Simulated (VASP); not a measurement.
# LiH (P4/mmm) in VASP: relaxation of cell and atoms with PBE

Aim: the relaxation of cell and atoms of LiH with PBE.

Everything below comes from runs of VASP 6.6.1. Logs are shortened: lines on timing, memory, paths and dates and some standing lists are left out, and cuts for length are marked.

**1. The cell of the first run**

The structure is tetragonal, space group P4/mmm (No. 123). Conventional cell: a = 2.685 Å, b = 2.685 Å, c = 3.868 Å, α = 90.00°, β = 90.00°, γ = 90.00°. Within 2.5 Å of Li (site symmetry 4/mmm) lie 4 H at 1.90 Å. H (site symmetry 4/mmm) has 4 Li at 1.90 Å within 2.5 Å.

The cell was generated, and may not be a known phase.

**2. Relaxation of cell and atoms, PBE**

INCAR reads:

```
ALGO = Normal
EDIFF = 1E-7
EDIFFG = -0.01
ENCUT = 1230
GGA = PE
GGA_COMPAT = F
IBRION = 2
ISIF = 3
ISMEAR = 0
LASPH = T
LCHARG = F
LREAL = F
LWAVE = F
NELM = 120
NELMIN = 4
NSW = 100
PREC = Accurate
SIGMA = 0.01
```

KPOINTS reads:

```
k-points
0
Gamma
  14 14 10
```

POSCAR reads:

```
LiH
1.0
    2.6853501801      0.0000000000      0.0000000000
    0.0000000000      2.6853501801      0.0000000000
    0.0000000000      0.0000000000      3.8682818572
Li H
1 1
Direct
    0.0000000000      0.0000000000      0.0000000000
    0.5000000000      0.5000000000      0.0000000000
```

Potentials or basis: VASP PAW PBE potentials, release 64 (Li_sv, H_h).

The run is started by

```console
$ cat potpaw_PBE.64/Li_sv/POTCAR potpaw_PBE.64/H_h/POTCAR > POTCAR
$ mpirun -np 1 vasp_std > vasp.out
```

OUTCAR:

```text
EDIFF = 1E-7
   EDIFFG = -0.01
   ENCUT = 1230
   GGA = PE
   IBRION = 2
   ISIF = 3
   ISMEAR = 0
   LASPH = T
   LREAL = F
   NELM = 120
   NELMIN = 4
   NSW = 100
   PREC = Accurate

 ion  position               nearest neighbor table
   1  0.000  0.000  0.000-
   2  0.500  0.500  0.000-

  LATTYP: Found a simple tetragonal cell.
 ALAT       =     2.6853501801
 C/A-ratio  =     1.4405130049

  Lattice vectors:

 A1 = (   2.6853501801,   0.0000000000,   0.0000000000)
 A2 = (   0.0000000000,   2.6853501801,   0.0000000000)
 A3 = (   0.0000000000,   0.0000000000,   3.8682818572)

Analysis of symmetry for initial positions (statically):
=====================================================================
 Subroutine PRICEL returns:
 Original cell was already a primitive cell.

 Routine SETGRP: Setting up the symmetry group for a
 simple tetragonal supercell.

 Subroutine GETGRP returns: Found 16 space group operations
 (whereof 16 operations were pure point group operations)
 out of a pool of 16 trial point group operations.

The static configuration has the point symmetry D_4h.

Analysis of symmetry for dynamics (positions and initial velocities):
=====================================================================
 Subroutine PRICEL returns:
 Original cell was already a primitive cell.

 Routine SETGRP: Setting up the symmetry group for a
 simple tetragonal supercell.

 Subroutine GETGRP returns: Found 16 space group operations
 (whereof 16 operations were pure point group operations)
 out of a pool of 16 trial point group operations.

The dynamic configuration has the point symmetry D_4h.

 Subroutine INISYM returns: Found 16 space group operations
 (whereof 16 operations are pure point group operations),
 and found     1 'primitive' translations

----------------------------------------------------------------------------------------

                                     Primitive cell

  volume of cell :      27.8946

  direct lattice vectors                    reciprocal lattice vectors
     2.685350180  0.000000000  0.000000000     0.372390911  0.000000000  0.000000000
     0.000000000  2.685350180  0.000000000     0.000000000  0.372390911  0.000000000
     0.000000000  0.000000000  3.868281857     0.000000000  0.000000000  0.258512703

  length of vectors
     2.685350180  2.685350180  3.868281857     0.372390911  0.372390911  0.258512703

[... 107 lines left out ...]
   AEXX    =    0.0000 exact exchange contribution
   IVDW    =     0    specifies the selected vdW correction
   LEPSILON=     F    determine dielectric tensor
   LRPA    =     F    only Hartree local field effects (RPA)
 conjugate gradient relaxation of ions
 non-spin polarized calculation
 Gauss-broadening in eV      SIGMA  =   0.01
  energy-cutoff  :     1230.00
  volume of cell :       27.89
 maximum number of plane-waves:      2764
 NGX is ok and might be reduce to    32

--------------------------------------- Ionic step        1  -------------------------------------------

 number of electron       3.9999999 magnetization

 Free energy of the ion-electron system (eV)
  ---------------------------------------------------
  ext. energy  EPLUGINS =         0.00000000
  ---------------------------------------------------
  free energy    TOTEN  =        -5.77289823 eV

  energy without entropy =       -5.77289823  energy(sigma->0) =       -5.77289823

------------------------ aborting loop because EDIFF is reached ----------------------------------------

  FORCE on cell =-STRESS in cart. coord.  units (eV):
  Direction    XX          YY          ZZ          XY          YZ          ZX
  --------------------------------------------------------------------------------------
  -------------------------------------------------------------------------------------
  Total        0.0033337      0.0033337      0.0414915      0.0000000     -0.0000000      0.0000000
  in kB        0.1914785      0.1914785      2.3831416      0.0000000     -0.0000000      0.0000000
  external PRESSURE =       0.9220329 kB  Pullay stress =       0.0000000 kB
[... 89 lines left out ...]
  FREE ENERGIE OF THE ION-ELECTRON SYSTEM (eV)
  ---------------------------------------------------
  free  energy   TOTEN  =        -5.7730592319 eV

  energy  without entropy=       -5.7730592319  energy(sigma->0) =       -5.77305923

[... ionic steps 4 to 8 ...]

--------------------------------------- Ionic step        9  -------------------------------------------

 number of electron       3.9999999 magnetization

------------------------ aborting loop because EDIFF is reached ----------------------------------------
[... 67 lines left out ...]
--------------------------------------- Ionic step       11  -------------------------------------------

 number of electron       3.9999999 magnetization

 Free energy of the ion-electron system (eV)
  ---------------------------------------------------
  ext. energy  EPLUGINS =         0.00000000
  ---------------------------------------------------
  free energy    TOTEN  =        -5.77478178 eV

  energy without entropy =       -5.77478178  energy(sigma->0) =       -5.77478178

 E-fermi :  -0.8151     XC(G=0):  -5.6937

 val. band max:       -0.9351045458   @ k =   0.5000   0.5000   0.5000
 cond. band min:      -0.5964401037   @ k =   0.0000   0.0000   0.5000
 fundamental gap:      0.3386644421
 Fermi energy:        -0.8151039607

 k-point     1 :       0.0000    0.0000    0.0000
  band No.  band energies     occupation
      1     -46.5272      2.00000
      2      -5.5675      2.00000
      3       2.7387      0.00000
      4       3.3771      0.00000
      5      12.5721      0.00000
      6      12.5721      0.00000
[... 199 lines left out ...]
 k-point    24 :       0.3571    0.2143    0.0000
  band No.  band energies     occupation
      1     -46.4960      2.00000
      2      -3.7237      2.00000
      3       4.1310      0.00000
      4       6.2595      0.00000
      5       6.8119      0.00000
      6      10.3848      0.00000

 [... further k-points ...]

------------------------ aborting loop because EDIFF is reached ----------------------------------------

  FORCE on cell =-STRESS in cart. coord.  units (eV):
  Direction    XX          YY          ZZ          XY          YZ          ZX
  --------------------------------------------------------------------------------------
  -------------------------------------------------------------------------------------
  Total       -0.0049079     -0.0049079     -0.0031801      0.0000000     -0.0000000      0.0000000
  in kB       -0.2466007     -0.2466007     -0.1597858      0.0000000     -0.0000000      0.0000000
  external PRESSURE =      -0.2176624 kB  Pullay stress =       0.0000000 kB
[... 17 lines left out ...]
  FREE ENERGIE OF THE ION-ELECTRON SYSTEM (eV)
  ---------------------------------------------------
  free  energy   TOTEN  =        -5.7747817825 eV

  energy  without entropy=       -5.7747817825  energy(sigma->0) =       -5.77478178

 reached required accuracy - stopping structural energy minimisation
```

OSZICAR:

```text
N       E                     dE             d eps       ncg     rms          rms(c)
DAV:   1     0.489657835001E+01    0.48966E+01   -0.20809E+03  2592   0.100E+03
DAV:   2    -0.582940490603E+01   -0.10726E+02   -0.96396E+01  3420   0.880E+01
DAV:   3    -0.645656788465E+01   -0.62716E+00   -0.62716E+00  3546   0.232E+01
[... 88 lines left out ...]
DAV:   3    -0.577475807405E+01    0.65638E-03   -0.21753E-03  3870   0.303E-01    0.480E-02
DAV:   4    -0.577476890985E+01   -0.10836E-04   -0.83225E-05  2880   0.105E-01    0.209E-02
DAV:   5    -0.577477992043E+01   -0.11011E-04   -0.23452E-05  2808   0.436E-02    0.455E-03
DAV:   6    -0.577478106775E+01   -0.11473E-05   -0.16677E-06  3348   0.133E-02    0.165E-03
DAV:   7    -0.577478179588E+01   -0.72813E-06   -0.66743E-07  2778   0.726E-03    0.699E-04
DAV:   8    -0.577478178247E+01    0.13410E-07   -0.34013E-08  3330   0.182E-03
  11 F= -.57747818E+01 E0= -.57747818E+01  d E =-.612597E-03
```

Run time: 8 min. Hardware: 1 thread of AMD EPYC 9R45 (Zen 5), shared host; peak memory 0.27 GiB.

Results:

| Property | Result |
| --- | --- |
| Free energy | -5.7748 eV |
| Relaxed volume | 15.94 Å³/atom |
| Relaxed cell | a = 2.690 Å, b = 2.690 Å, c = 4.406 Å, α = 90.00°, β = 90.00°, γ = 90.00° |
| Space group after relaxing (to 0.1 Å) | P4/mmm (No. 123) |
| Energy gained by relaxing | 0.9 meV/atom |
| Ionic steps | 11 |
| Pressure after relaxing | 0.0 GPa |
| Band gap on the k mesh | 0.34 eV (least direct gap 4.57 eV) |

The path:
```
step  energy change (eV)  largest force (eV/Å)  pressure (GPa)  volume (Å³)
   1              0.0000                0.0000            0.09        27.89
   2              0.0000                0.0000            0.09        27.93
   3             -0.0002                0.0000            0.07        28.02
   4             -0.0004                0.0000            0.04        28.22
   5             -0.0007                0.0000           -0.02        28.61
   6             -0.0012                0.0000           -0.12        29.40
   7             -0.0013                0.0000           -0.31        30.98
   8             -0.0013                0.0000           -0.30        31.02
   9             -0.0015                0.0000           -0.26        31.15
  10             -0.0017                0.0000           -0.18        31.40
  11             -0.0019                0.0000           -0.02        31.89
```

Final structure:
```cif
data_structure
_symmetry_space_group_name_H-M 'P 1'
_symmetry_Int_Tables_number 1
_cell_length_a 2.6902
_cell_length_b 2.6902
_cell_length_c 4.4059
_cell_angle_alpha 90.000
_cell_angle_beta 90.000
_cell_angle_gamma 90.000
_cell_volume 31.89
loop_
_atom_site_label
_atom_site_type_symbol
_atom_site_fract_x
_atom_site_fract_y
_atom_site_fract_z
_atom_site_occupancy
Li1 Li 0.00000 0.00000 0.00000 1
H1 H 0.50000 0.50000 0.00000 1
```

A k mesh can miss the band edges.
